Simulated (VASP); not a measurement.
## Al16W3Se6 (an interface model) (m.s): single point with PBEsol+D4

Crystal: Al16W3Se6 (an interface model) (m.s).

```
Al Se W
1.0
     0.00000    5.62902    0.00000
    -4.87487   -2.81451    0.00000
     0.00000    0.00000   27.15947
Al Se W
16 6 3
Direct
  0.00000 0.00000 0.25774
  0.00000 0.50000 0.25774
  0.50000 0.00000 0.25774
  0.50000 0.50000 0.25774
  0.33299 0.16697 0.34175
  0.33303 0.66602 0.34175
  0.83398 0.16701 0.34175
  0.83333 0.66667 0.34192
  0.66680 0.33208 0.42395
  0.66528 0.83320 0.42395
  0.16667 0.33333 0.42444
  0.16792 0.83472 0.42395
  0.00032 0.50085 0.50745
  0.99915 0.99948 0.50745
  0.50052 0.49968 0.50745
  0.50000 0.00000 0.51020
  0.16667 0.33333 0.61115
  0.83333 0.66667 0.61119
  0.50000 0.00000 0.61208
  0.16667 0.33333 0.73555
  0.83333 0.66667 0.73555
  0.50000 0.00000 0.73510
  0.49993 0.66483 0.67362
  0.16490 0.00007 0.67362
  0.83517 0.33510 0.67362
```

```json
{
 "Program": "VASP 6.6.1",
 "Task": "single point",
 "Functional": "PBEsol",
 "Dispersion": "D4",
 "Potentials or basis": "VASP PAW PBE potentials, release 64 (Al, Se, W_sv)",
 "Cutoff": "400 eV",
 "k mesh": "6 × 6 × 1",
 "Occupations": "methfessel-paxton, width 0.1 eV",
 "Spin": "no spin polarisation",
 "Dipole correction": "yes",
 "Further INCAR settings": "ALGO = Normal; EDIFF = 1e-06; NBANDS = 81; NELMDL = -8"
}
```

* Largest force: 0.113 eV/Å
* Band gap on the k mesh: zero (band 63 reaches 3.40 eV, above the bottom of band 64 at 2.51 eV)
* Dispersion energy per atom: -0.202 eV

Forces in eV/Å, atoms in the order of the input:
```
Al  -0.003 -0.012 -0.004
Al  -0.009  0.009 -0.004
Al   0.000  0.000  0.012
Al   0.012  0.003 -0.004
Al   0.001  0.001  0.004
Al  -0.001  0.001  0.004
Al   0.000 -0.002  0.004
Al   0.000  0.000  0.014
Al   0.005  0.000 -0.009
Al  -0.002 -0.004 -0.009
Al   0.000  0.000  0.004
Al  -0.003  0.004 -0.009
Al  -0.002 -0.001 -0.017
Al   0.002 -0.001 -0.017
Al   0.000  0.002 -0.017
Al   0.000  0.000  0.005
Se   0.000  0.000 -0.113
Se   0.000  0.000 -0.107
Se   0.000  0.000 -0.081
Se   0.000  0.000  0.064
Se   0.000  0.000  0.054
Se   0.000  0.000  0.079
W    0.006 -0.001  0.051
W   -0.004 -0.005  0.051
W   -0.002  0.006  0.051
```

Levels at points of the mesh, in eV from the Fermi level:
```tsv
k point	band 60	band 61	band 62	band 63	band 64	band 65	band 66	band 67
(0.00, 0.00, 0.00)	-1.77	-1.39	-1.39	-0.18	-0.18	0.02	0.02	0.07
(0.50, 0.00, 0.00)	-0.65	-0.59	0.08	0.14	0.20	0.29	0.44	0.56
```

Run time: 14 min on 1 thread of AMD EPYC 9R45 96-Core Processor (Zen 5) (shared host), peak memory 0.7 GiB.

Caveat: the PAW data sets were made with another functional, which shifts forces and pressure a little; spin-orbit coupling is left out, which moves the levels of the heavy elements.
